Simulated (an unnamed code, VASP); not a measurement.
# One calculation of AlN, two programs

```xyz
2
Lattice="0.0000 2.1710 2.1710 2.1710 0.0000 2.1710 2.1710 2.1710 0.0000" Properties=species:S:1:pos:R:3 pbc="T T T"
Al    0.0000    0.0000    0.0000
N     1.0855    1.0855    1.0855
```

Alike in both runs: functional LDA; k mesh 10 × 10 × 10; occupations gaussian, width 0.02 eV; no spin polarisation.

The unnamed code relaxed the structure, and its values are those at the end. VASP's run is a single point on that final structure, the one shown.

|  | VASP | unnamed code |
| --- | --- | --- |
| version | VASP 6.6.1 | unnamed code |
| potentials or method | VASP PAW LDA potentials, release 64 (Al, N), cutoff 600 eV | scalar-relativistic, plane waves, PAW |
| valence electrons in the cell | 8 | 8 |

```tsv
	VASP	unnamed code	unnamed code less VASP
gap on the k mesh at the Fermi level (eV)	3.23	3.25	+0.019
least direct gap on the mesh (eV)	4.39	4.39	-0.008
pressure (GPa)	0.6	0.0	-0.57
```

LDA's correlation is that of Perdew and Zunger in VASP and of Perdew and Wang (1992) in the unnamed code.

Cost of the runs:

|  | unnamed code | VASP |
| --- | --- | --- |
| wall time | 3.1 s | not given |
| run on | 4 threads | 1 core |
| processor | Arm Neoverse V1 | Intel Xeon Platinum 8488C (Sapphire Rapids) |
| launch command | `dft run input.yaml --threads 4 --pin off --max-ram 10240MiB --backend cpu --events-out ev --progress --plain --runs-dir out` | `mpirun -np 1 vasp_std > vasp.out` |

Each time is that of a single run on a shared host, so it is rough. The unnamed code's time covers its whole relaxation, of 7 steps. The unnamed code was a development build. These times show the scale of the cost.
